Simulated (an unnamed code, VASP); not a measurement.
**B3C2Br in VASP and in the unnamed code**

Contents of INCAR:

```
  PREC = Accurate
  ENCUT = 600
  EDIFF = 1E-6
  ISMEAR = 0
  SIGMA = 0.1
  LREAL = F
  LASPH = T
  NELM = 100
  ALGO = Normal
  ISIF = 3
  LWAVE = F
  LCHARG = F
  GGA = PE
  IBRION = 2
  NSW = 90
  EDIFFG = -0.04
```

The input KPOINTS:

```
Automatic mesh
0
Gamma
  6 6 6
```

Contents of POSCAR:

```
B3C2Br
1.0
   -1.8789165300      1.8789165300      4.7633117600
    1.8789165300     -1.8789165300      4.7633117600
    1.8789165300      1.8789165300     -4.7633117600
B C Br
3 2 1
Direct
    0.7500000000      0.2500000000      0.5000000000
    0.5000000000      0.5000000000      0.0000000000
    0.2500000000      0.7500000000      0.5000000000
    0.6907110200      0.6907110200      0.0000000000
    0.3092889800      0.3092889800      0.0000000000
    0.0000000000      0.0000000000      0.0000000000
```

Input for the unnamed code:

```yaml
crystal:
  lattice:
    - [-1.87891653, 1.87891653, 4.76331176]
    - [1.87891653, -1.87891653, 4.76331176]
    - [1.87891653, 1.87891653, -4.76331176]
  atoms:
    - { symbol: B, position: [0.75, 0.25, 0.5] }
    - { symbol: B, position: [0.5, 0.5, 0.0] }
    - { symbol: B, position: [0.25, 0.75, 0.5] }
    - { symbol: C, position: [0.69071102, 0.69071102, 0.0] }
    - { symbol: C, position: [0.30928898, 0.30928898, 0.0] }
    - { symbol: Br, position: [0.0, 0.0, 0.0] }
basis:
  ecutwfc: 420
kpoints:
  mp_grid: { grid: [6, 6, 6] }
hamiltonian:
  xc: pbe
scf:
  occupations: { method: gaussian, width: 0.1 }
  lower_state_search: "off"
output:
  forces: true
  stress: true
  eigenvalues: true
relax:
  adjacent_minimum: "off"
  f_tol: 0.04
  max_steps: 70
  cell: { stress_tol: 0.4 }
```

Change from the starting cell: species swapped into the CsLi2F3 type (I4/mmm, No. 139).

Alike in both runs: task relaxation of cell and atoms; functional PBE; k mesh 6 × 6 × 6; occupations gaussian, width 0.1 eV; no spin polarisation.

|  | VASP | unnamed code |
| --- | --- | --- |
| version | VASP 6.6.1 | unnamed code |
| potentials or method | VASP PAW PBE potentials, release 64 (B, C, Br), cutoff 600 eV | scalar-relativistic, plane waves, PAW |
| valence electrons in the cell | 24 | 24 |

|  | VASP | unnamed code | unnamed code less VASP |
| --- | --- | --- | --- |
| gap on the k mesh at the Fermi level, each at its own relaxed structure (eV) | none | none | - |
| relaxed volume (Å³/atom) | 8.42 | 8.40 | -0.018 |
| relaxed cell length with the largest relative difference (Å) | 5.598 | 5.595 | -0.0035 |

A gap of «none» marks a metal or a gap that the smearing closes.

The k mesh is coarse, so the values compare programs but aren't converged. Noted on VASP's run: the volume moved by over 15 %.

Cost of the runs:

|  | VASP | unnamed code |
| --- | --- | --- |
| wall time | not given | 20 s |
| run on | 1 core | 1 thread |
| processor | Intel Xeon 6975P-C | Arm Neoverse V2 |
| launch command | `mpirun -np 1 vasp_std > vasp.out` | `dft run input.yaml --threads 1 --pin off --max-ram 2560MiB --backend cpu --events-out ev --progress --plain --runs-dir out` |

Each run was timed once on a shared host, so it is rough. The unnamed code's time covers its whole relaxation, of 10 steps. The unnamed code was a development build.
